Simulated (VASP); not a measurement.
# Al2Ga (P6/mmm) in VASP: relaxation of cell and atoms with PBE

Aim: the relaxation of cell and atoms of Al2Ga with PBE.

Program: VASP 6.6.1. These are calculated values, not measurements. Logs are shortened: lines on timing, memory, paths and dates and some standing lists are left out, and cuts for length are marked.

## (1) The cell of the first run

It takes space group P6/mmm (No. 191, hexagonal). Conventional cell: a = 4.168 Å, b = 4.168 Å, c = 2.932 Å, α = 90.00°, β = 90.00°, γ = 120.00°. Al (site symmetry -6m2) has 5 Al at 2.41 to 2.93 Å and 6 Ga at 2.82 Å within 3.2 Å. Within 3.7 Å of Ga (site symmetry 6/mmm) lie 12 Al at 2.82 Å and 2 Ga at 2.93 Å.

## (2) Relaxation of cell and atoms, PBE

Contents of INCAR:

```
  PREC = Accurate
  ENCUT = 500
  EDIFF = 1E-7
  ISMEAR = 0
  SIGMA = 0.1
  LREAL = F
  LASPH = T
  NELM = 120
  ALGO = Normal
  ISIF = 3
  LWAVE = F
  LCHARG = F
  GGA = PE
  IBRION = 2
  NSW = 90
  EDIFFG = -0.04
  GGA_COMPAT = F
  NELMIN = 4
```

Contents of KPOINTS:

```
Automatic mesh
0
Gamma
  6 6 6
```

Contents of POSCAR:

```
Al2Ga
1.0
    4.1679148909      0.0000000000      0.0000000000
   -2.0839574455      3.6095201764      0.0000000000
    0.0000000000      0.0000000000      2.9315621244
Al Ga
2 1
Direct
    0.3333333333      0.6666666667      0.5000000000
    0.6666666667      0.3333333333      0.5000000000
    0.0000000000      0.0000000000      0.0000000000
```

Potentials or basis: VASP PAW PBE potentials, release 64 (Al, Ga_d).

Run with:

```console
cat potpaw_PBE.64/Al/POTCAR potpaw_PBE.64/Ga_d/POTCAR > POTCAR
mpirun -np 1 vasp_std > vasp.out
```

OUTCAR:

```text
PREC = Accurate
   ENCUT = 500
   EDIFF = 1E-7
   ISMEAR = 0
   LREAL = F
   LASPH = T
   NELM = 120
   ISIF = 3
   GGA = PE
   IBRION = 2
   NSW = 90
   EDIFFG = -0.04
   NELMIN = 4

 ion  position               nearest neighbor table
   1  0.333  0.667  0.500-   2 2.41   2 2.41   2 2.41   3 2.82   3 2.82   3 2.82   3 2.82   3 2.82
                             3 2.82
   2  0.667  0.333  0.500-   1 2.41   1 2.41   1 2.41   3 2.82   3 2.82   3 2.82   3 2.82   3 2.82
                             3 2.82
   3  0.000  0.000  0.000-   1 2.82   2 2.82   1 2.82   2 2.82   2 2.82   2 2.82   1 2.82   1 2.82
                             2 2.82   2 2.82   1 2.82   1 2.82

  LATTYP: Found a hexagonal cell.
 ALAT       =     4.1679148909
 C/A-ratio  =     0.7033642004

  Lattice vectors:

 A1 = (   4.1679148909,   0.0000000000,   0.0000000000)
 A2 = (  -2.0839574455,   3.6095201764,   0.0000000000)
 A3 = (   0.0000000000,   0.0000000000,   2.9315621244)

Analysis of symmetry for initial positions (statically):
=====================================================================
 Subroutine PRICEL returns:
 Original cell was already a primitive cell.

 Routine SETGRP: Setting up the symmetry group for a
 hexagonal supercell.

 Subroutine GETGRP returns: Found 24 space group operations
 (whereof 24 operations were pure point group operations)
 out of a pool of 24 trial point group operations.

The static configuration has the point symmetry D_6h.

Analysis of symmetry for dynamics (positions and initial velocities):
=====================================================================
 Subroutine PRICEL returns:
 Original cell was already a primitive cell.

 Routine SETGRP: Setting up the symmetry group for a
 hexagonal supercell.

 Subroutine GETGRP returns: Found 24 space group operations
 (whereof 24 operations were pure point group operations)
 out of a pool of 24 trial point group operations.

The dynamic configuration has the point symmetry D_6h.

 Subroutine INISYM returns: Found 24 space group operations
 (whereof 24 operations are pure point group operations),
 and found     1 'primitive' translations

----------------------------------------------------------------------------------------

                                     Primitive cell

  volume of cell :      44.1029

  direct lattice vectors                    reciprocal lattice vectors
     4.167914891  0.000000000  0.000000000     0.239928124  0.138522567  0.000000000
    -2.083957445  3.609520176  0.000000000     0.000000000  0.277045134  0.000000000
     0.000000000  0.000000000  2.931562124     0.000000000  0.000000000  0.341115063

  length of vectors
     4.167914891  4.167914891  2.931562124     0.277045134  0.277045134  0.341115063

  position of ions in fractional coordinates (direct lattice)
     0.333333333  0.666666667  0.500000000
     0.666666667  0.333333333  0.500000000
     0.000000000  0.000000000  0.000000000

  ion indices of the primitive-cell ions
   primitive index   ion index
                 1           1
                 2           2
                 3           3

----------------------------------------------------------------------------------------

 KPOINTS: Automatic mesh

Automatic generation of k-mesh.
 Grid dimensions read from file:
 generate k-points for:    6    6    6

 Generating k-lattice:

  Cartesian coordinates                     Fractional coordinates (reciprocal lattice)
     0.039988021  0.023087094  0.000000000     0.166666667  0.000000000  0.000000000
     0.000000000  0.046174189  0.000000000     0.000000000  0.166666667  0.000000000
     0.000000000  0.000000000  0.056852511     0.000000000  0.000000000  0.166666667

  Length of vectors
     0.046174189  0.046174189  0.056852511

  Shift w.r.t. Gamma in fractional coordinates (k-lattice)
     0.000000000  0.000000000  0.000000000

 Subroutine IBZKPT returns following result:
 ===========================================

 Found     28 irreducible k-points:

 Following reciprocal coordinates:
            Coordinates               Weight
  0.000000  0.000000  0.000000      1.000000
  0.166667  0.000000  0.000000      6.000000
  0.333333 -0.000000  0.000000      6.000000
  0.500000  0.000000  0.000000      3.000000
  0.166667  0.166667  0.000000      6.000000
  0.333333  0.166667  0.000000     12.000000
[... 16 lines left out ...]
  0.166667  0.000000  0.500000      6.000000
  0.333333 -0.000000  0.500000      6.000000
 [... further k-points ...]
   k-points           NKPTS =     28   k-points in BZ     NKDIM =     28   number of bands    NBANDS=     13
   number of dos      NEDOS =    301   number of ions     NIONS =      3
   total plane-waves  NPLWV =  21600
   dimension x,y,z NGX =    30 NGY =   30 NGZ =   24
   dimension x,y,z NGXF=    60 NGYF=   60 NGZF=   48
   ions per type =               2   1
   NGX,Y,Z   is equivalent  to a cutoff of  11.97, 11.97, 13.61 a.u.
   NGXF,Y,Z  is equivalent  to a cutoff of  23.93, 23.93, 27.22 a.u.
 SYSTEM =  unknown system
   PREC   = accura    normal or accurate (medium, high low for compatibility)
   ISTART =      0    job   : 0-new  1-cont  2-samecut
   ICHARG =      2    charge: 1-file 2-atom 10-const
   ISPIN  =      1    spin polarized calculation?
   LNONCOLLINEAR =      F non collinear calculations
   LSORBIT =      F    spin-orbit coupling
   LASPH  =      T    aspherical Exc in radial PAW
   ENCUT  =  500.0 eV  36.75 Ry    6.06 a.u.   7.60  7.60  5.34*2*pi/ulx,y,z
   NELM   =    120;   NELMIN=  4; NELMDL= -5     # of ELM steps
   EDIFF  = 0.1E-06   stopping-criterion for ELM
   LREAL  =      F    real-space projection
   EDIFFG = -.4E-01   stopping-criterion for IOM
   NSW    =     90    number of steps for IOM
   IBRION =      2    ionic relax: 0-MD 1-quasi-New 2-CG
   NFREE  =      1    steps in history (QN), initial steepest desc. (CG)
   ISIF   =      3    stress and relaxation
   ISYM   =      2    0-nonsym 1-usesym 2-fastsym
   POTIM  = 0.5000    time-step for ionic-motion
   TEBEG  =    0.0;   TEEND  =   0.0 temperature during run
   PSTRESS=    0.0 pullay stress
   NELECT =      19.0000    total number of electrons
   NUPDOWN=      -1.0000    fix difference up-down
   EMIN   =  10.00;   EMAX   =-10.00  energy-range for DOS
   EFERMI =   0.00;   METHOD = LEGACY
   ISMEAR =     0;   SIGMA  =   0.10  broadening in eV -4-tet -1-fermi 0-gaus
   EFERMI_NEDOS =   21; number of points for ismear=-14 and -15
   IALGO  =     38    algorithm
   IMIX   =      4    mixing-type and parameters
     AMIX     =   0.40;   BMIX     =  1.00
     AMIX_MAG =   1.60;   BMIX_MAG =  1.00
  volume/ion in A,a.u.               =      14.70        99.21
  Fermi-wavevector in a.u.,A,eV,Ry     =   1.236432  2.336518 20.800097  1.528764
  Thomas-Fermi vector in A             =   2.371041
   LORBIT       =      0    0 simple, 1 ext, 2 COOP (PROOUT), +10 PAW based schemes
   GGA     = PE    functional components
   LHFCALC =     F    Hartree Fock is set to
   AEXX    =    0.0000 exact exchange contribution
   IVDW    =     0    specifies the selected vdW correction
   LEPSILON=     F    determine dielectric tensor
   LRPA    =     F    only Hartree local field effects (RPA)
 conjugate gradient relaxation of ions
 non-spin polarized calculation
 Gauss-broadening in eV      SIGMA  =   0.10
  energy-cutoff  :      500.00
  volume of cell :       44.10
 maximum number of plane-waves:      1145
   NGX = 15   NGY = 15   NGZ = 11

--------------------------------------- Ionic step        1  -------------------------------------------

 number of electron      19.0000010 magnetization

 Free energy of the ion-electron system (eV)
  ---------------------------------------------------
  ext. energy  EPLUGINS =         0.00000000
  ---------------------------------------------------
  free energy    TOTEN  =        -9.09567332 eV

  energy without entropy =       -9.09173214  energy(sigma->0) =       -9.09370273

------------------------ aborting loop because EDIFF is reached ----------------------------------------

  FORCE on cell =-STRESS in cart. coord.  units (eV):
  Direction    XX          YY          ZZ          XY          YZ          ZX
  --------------------------------------------------------------------------------------
  -------------------------------------------------------------------------------------
  Total        8.5433293      8.5433293      3.0743028     -0.0000000      0.0000000      0.0000000
  in kB      310.3632651    310.3632651    111.6837018     -0.0000000      0.0000000      0.0000000
  external PRESSURE =     244.1367440 kB  Pullay stress =       0.0000000 kB
[... 22 lines left out ...]
  energy  without entropy=       -9.0917321355  energy(sigma->0) =       -9.09370273

--------------------------------------- Ionic step        2  -------------------------------------------

 number of electron      19.0000019 magnetization

 E-fermi :   5.6971     XC(G=0):  -9.9222

 val. band max:        5.6868013102   @ k =   0.3333   0.3333   0.3333
 cond. band min:       5.7580463853   @ k =   0.1667   0.1667   0.1667
 fundamental gap:      0.0712450750
 Fermi energy:         5.6971308524

 k-point     1 :       0.0000    0.0000    0.0000
  band No.  band energies     occupation
      1      -9.0876      2.00000
      2      -8.9924      2.00000
      3      -8.9924      2.00000
      4      -8.9557      2.00000
      5      -8.9557      2.00000
      6      -4.3846      2.00000
      7       3.7286      2.00000
      8       4.4412      2.00000
      9       4.4412      2.00000
     10       4.5105      2.00000
     11       4.5105      2.00000
     12       4.7943      2.00000
     13      10.2739      0.00000
[... 587 lines left out ...]
  energy  without entropy=      -10.0275258567  energy(sigma->0) =      -10.02880398

--------------------------------------- Ionic step        8  -------------------------------------------

 number of electron      19.0000032 magnetization

 Free energy of the ion-electron system (eV)
  ---------------------------------------------------
  ext. energy  EPLUGINS =         0.00000000
  ---------------------------------------------------
  free energy    TOTEN  =       -10.03012448 eV

  energy without entropy =      -10.02776244  energy(sigma->0) =      -10.02894346

 E-fermi :   6.7496     XC(G=0): -10.3173

 val. band max:        6.7210215363   @ k =   0.0000   0.0000   0.3333
 cond. band min:       6.8069160929   @ k =   0.5000   0.0000   0.5000
 fundamental gap:      0.0858945567
 Fermi energy:         6.7495934516

 k-point     1 :       0.0000    0.0000    0.0000
  band No.  band energies     occupation
      1      -8.2687      2.00000
      2      -8.1132      2.00000
      3      -8.1132      2.00000
      4      -8.0339      2.00000
      5      -8.0339      2.00000
      6      -4.1342      2.00000
      7       4.3690      2.00000
      8       4.8395      2.00000
      9       4.8395      2.00000
     10       5.0250      2.00000
     11       5.0250      2.00000
     12       5.3019      2.00000
     13      12.9388      0.00000
[... 398 lines left out ...]
  FREE ENERGIE OF THE ION-ELECTRON SYSTEM (eV)
  ---------------------------------------------------
  free  energy   TOTEN  =       -10.0301244802 eV

  energy  without entropy=      -10.0277624427  energy(sigma->0) =      -10.02894346

 reached required accuracy - stopping structural energy minimisation
```

It took 2.5 min on 1 thread of Intel Xeon 8481C, shared host; peak memory 0.16 GiB.

Results:

| Item | Value |
| --- | --- |
| Free energy | -10.0301 eV |
| Relaxed volume | 18.10 Å³/atom |
| Relaxed cell | a = 4.685 Å, b = 4.685 Å, c = 2.858 Å, α = 90.00°, β = 90.00°, γ = 120.00° |
| Space group after relaxing (to 0.1 Å) | P6/mmm (No. 191) |
| Energy gained by relaxing | 311.5 meV/atom |
| Ionic steps | 8 |
| Pressure after relaxing | 0.3 GPa |
| Band gap on the k mesh | zero (an odd number of electrons rules out a gap without spin polarisation) |

Stress tensor (GPa, compression positive):
```
0.35 0.00 0.00
0.00 0.35 0.00
0.00 0.00 0.24
```

The path:
```
step  energy change (eV)  largest force (eV/Å)  pressure (GPa)  volume (Å³)
   1              0.0000                0.0000           24.41        44.10
   2             -0.8292                0.0000           -3.96        59.87
   3             -0.8772                0.0000           -0.64        56.13
   4             -0.8926                0.0000           -0.50        55.66
   5             -0.9332                0.0000            0.45        54.17
   6             -0.9284                0.0000            0.03        54.68
   7             -0.9344                0.0000            0.26        54.35
   8             -0.9345                0.0000            0.32        54.31
```

Final structure:
```cif
data_structure
_symmetry_space_group_name_H-M 'P 1'
_symmetry_Int_Tables_number 1
_cell_length_a 4.6848
_cell_length_b 4.6848
_cell_length_c 2.8577
_cell_angle_alpha 90.000
_cell_angle_beta 90.000
_cell_angle_gamma 120.000
_cell_volume 54.31
loop_
_atom_site_label
_atom_site_type_symbol
_atom_site_fract_x
_atom_site_fract_y
_atom_site_fract_z
_atom_site_occupancy
Al1 Al 0.33333 0.66667 0.50000 1
Al2 Al 0.66667 0.33333 0.50000 1
Ga1 Ga 0.00000 0.00000 0.00000 1
```

Levels at points of the mesh, in eV from the Fermi level:
| k point | band 6 | band 7 | band 8 | band 9 | band 10 | band 11 | band 12 | band 13 |
| --- | --- | --- | --- | --- | --- | --- | --- | --- |
| (0.00, 0.00, 0.00) | -10.88 | -2.38 | -1.91 | -1.91 | -1.72 | -1.72 | -1.45 | 6.19 |
| (0.50, 0.00, 0.00) | -8.88 | -8.31 | -4.05 | -4.03 | 4.14 | 4.28 | 4.56 | 5.27 |
| (0.00, 0.00, 0.50) | -6.40 | -6.20 | 1.27 | 1.27 | 1.79 | 1.81 | 2.15 | 2.42 |
| (0.50, 0.00, 0.50) | -4.36 | -4.29 | -3.89 | -3.68 | 0.06 | 0.19 | 0.43 | 0.74 |

Caveat: the volume moved by over 15 % at a fixed basis, so the end points are rough.

The gap in the log of VASP goes by the Fermi energy; the results here count the filled bands.